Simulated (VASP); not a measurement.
Wanted: the native input for a VASP 6.6.1 run.

```yaml
Task: single point
Functional: LDA
Potentials_or_basis: VASP PAW LDA potentials, release 64 (Mn_pv, O)
Cutoff: 520 eV
k_mesh: 11 × 11 × 6
Occupations: fermi-dirac, width 0.03 eV
Spin: no spin polarisation
Dipole_correction: no
k_mesh_for_the_DOS: 17 × 17 × 9
Occupations_for_the_DOS: tetrahedron
Further_INCAR_settings: ALGO = Normal; EDIFF = 1e-06; NBANDS = 20
```

Crystal: MnO2.

```xyz
3
Lattice="2.8566 0.0000 0.0000 -1.4283 2.4739 0.0000 0.0000 0.0000 4.6014" Properties=species:S:1:pos:R:3 pbc="T T T"
Mn    0.0000    0.0000    2.3007
O     1.4283    0.8246    1.3515
O     0.0000    1.6492    3.2499
```

One way to write it, as run:

POSCAR

```
MnO2
1.0
    2.8565781804      0.0000000000      0.0000000000
   -1.4282890902      2.4738692722      0.0000000000
    0.0000000000      0.0000000000      4.6013740589
Mn O
1 2
Direct
    0.0000000000      0.0000000000      0.5000000000
    0.6666666667      0.3333333333      0.2937074300
    0.3333333333      0.6666666667      0.7062925700
```

INCAR.step1

```
ALGO = Normal
EDIFF = 1E-6
ENCUT = 520
ISIF = 2
ISMEAR = -1
LASPH = T
LCHARG = T
LMAXMIX = 4
LREAL = F
LWAVE = F
NBANDS = 20
NELM = 80
PREC = Accurate
SIGMA = 0.03
```

KPOINTS.step1

```
k-points
0
Gamma
  11 11 6
```

INCAR.step2

```
ALGO = Normal
EDIFF = 1E-6
ENCUT = 520
ICHARG = 11
ISIF = 2
ISMEAR = -5
LASPH = T
LCHARG = F
LMAXMIX = 4
LORBIT = 10
LREAL = F
LWAVE = F
NBANDS = 20
NEDOS = 1001
NELM = 80
PREC = Accurate
SIGMA = 0.03
```

KPOINTS.step2

```
k-points
0
Gamma
  17 17 9
```

Potentials or basis: VASP PAW LDA potentials, release 64 (Mn_pv, O).

The run is started by

```console
$ cat potpaw_LDA.64/Mn_pv/POTCAR potpaw_LDA.64/O/POTCAR > POTCAR
$ cp INCAR.step1 INCAR
$ cp KPOINTS.step1 KPOINTS
$ mpirun -np 1 vasp_std > vasp.out
$ cp INCAR.step2 INCAR
$ cp KPOINTS.step2 KPOINTS
$ mpirun -np 1 vasp_std > vasp.out
```

It gave:

* Valence electrons inside the program's atomic spheres: Mn 11.85; O 4.93

Caveat: an odd number of electrons without spin polarisation forces a metal; a magnetic or distorted state may lie lower; the run has no spin polarisation.

It took 3.5 min on 1 thread of Intel Xeon 8259CL (shared host), peak memory 0.27 GiB.
